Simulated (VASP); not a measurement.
A run of VASP 6.6.1 is set up as follows.

File INCAR:

```
  PREC = Accurate
  ENCUT = 520
  EDIFF = 1E-7
  ISMEAR = -1
  SIGMA = 0.1
  LREAL = F
  LASPH = T
  NELM = 80
  ALGO = Normal
  ISIF = 2
  LWAVE = F
  LCHARG = F
  GGA = RP
  NBANDS = 50
```

KPOINTS

```
regular mesh
0
Gamma
  8 8 8
```

File POSCAR:

```
Ni
1.0
    4.5053909647      0.0000000000      0.0000000000
    0.0000000000      4.5053909647      0.0000000000
    0.0000000000      0.0000000000      4.5053909647
Ni
8
Direct
    1.0000000000      0.0000000000      0.0000000000
    0.5000000000      0.5000000000      0.5000000000
    0.2500000000      0.0000000000      0.5000000000
    0.7500000000      0.0000000000      0.5000000000
    0.5000000000      0.2500000000      0.0000000000
    0.5000000000      0.7500000000      0.0000000000
    0.0000000000      0.5000000000      0.2500000000
    0.0000000000      0.5000000000      0.7500000000
```

Potentials or basis: VASP PAW PBE potentials, release 64 (Ni).

Launch:

```sh
$ cat potpaw_PBE.64/Ni/POTCAR > POTCAR
$ mpirun -np 1 vasp_std > vasp.out
```

Problem. What does it give for the pressure?

Solution. 0.2 GPa.

Problem. Predict the band gap on the k mesh.

Solution. Zero (bands 40 and 41 overlap by 0.16 eV).

Caveat: the PAW data sets were made with another functional, which shifts forces and pressure a little; the run has no spin polarisation. Spin polarisation is off, so any magnetic state and its effect on volume and gap are missing.

Run time: the RPBE single point behind this (8 atoms in its input) took 3.3 min on one MPI rank of Intel Xeon 8259CL. The host was shared with other jobs.
